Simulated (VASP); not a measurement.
Set up this calculation in VASP 6.6.1, as the native input.

```
Task                   : single point
Functional             : PBE
Potentials or basis    : VASP PAW PBE potentials, release 64 (In_d, Sb, As)
Cutoff                 : 520 eV
k mesh                 : 6 × 4 × 2
Occupations            : gaussian, width 0.2 eV
Spin                   : no spin polarisation
Dipole correction      : no
Further INCAR settings : ALGO = Normal; EDIFF = 1e-07; NBANDS = 66
```

The structure of In3SbAs2 lies in POSCAR:

```
In3SbAs2
1.0
    4.4859084305     -0.0005532838      0.0013726671
   -0.0008016155      7.7524267378     -0.0079589250
    0.0036790963     -0.0106785131     10.9922204619
In Sb As
6 2 4
Direct
   -0.0005652110      0.0000398546      0.9873042805
    0.4998776996      0.5000497553      0.9872996027
    1.0000317133      0.3332086356      0.6664782489
    0.5000806737      0.8331776749      0.6664348898
    0.5004205193      0.1666279006      0.3472067824
    1.0000383384      0.6666257075      0.3471471475
    0.0003940194      0.0000670147      0.2481459343
    0.5000814570      0.5000319609      0.2481286055
    0.9999091147      0.3334594908      0.9108460900
    0.4995571609      0.8334419670      0.9108217308
    0.5000811851      0.1666442294      0.5901173578
    1.0000933296      0.6666258085      0.5900693296
```

One way to write it, as run:

INCAR

```
PREC     = Accurate       # precision mode
ENCUT    = 520            # plane-wave cutoff, eV
EDIFF    = 1E-7           # SCF threshold, eV
ISMEAR   = 0              # smearing method
SIGMA    = 0.2            # smearing width, eV
LREAL    = False          # projectors in reciprocal space
LASPH    = True           # aspherical terms in the spheres
NELM     = 60             # most SCF steps
ALGO     = Normal         # electronic algorithm
ISIF     = 2              # what is computed and relaxed
LWAVE    = False          # write WAVECAR
LCHARG   = True           # write CHGCAR
GGA      = PE             # functional
LELF     = True           # ELF
LVHAR    = True         
NBANDS   = 66             # bands
```

KPOINTS

```
Automatic mesh
0
Gamma
  6 4 2
```

Potentials or basis: VASP PAW PBE potentials, release 64 (In_d, Sb, As).

Run with:

```bash
$ cat potpaw_PBE.64/In_d/POTCAR potpaw_PBE.64/Sb/POTCAR potpaw_PBE.64/As/POTCAR > POTCAR
$ mpirun -np 1 vasp_std > vasp.out
```

Results of the run:

```json
{
 "Pressure": "0.0 GPa",
 "Largest force": "0.011 eV/Å",
 "Band gap on the k mesh": "0.01 eV"
}
```

Caveat: the smearing spreads over this small gap; semilocal functionals underestimate gaps, and a narrow one can read as zero; spin-orbit coupling is left out, which moves the levels of the heavy elements.

Run time: 28 min on 1 thread of Intel Xeon 8481C, on a shared host, peak memory 0.79 GiB.
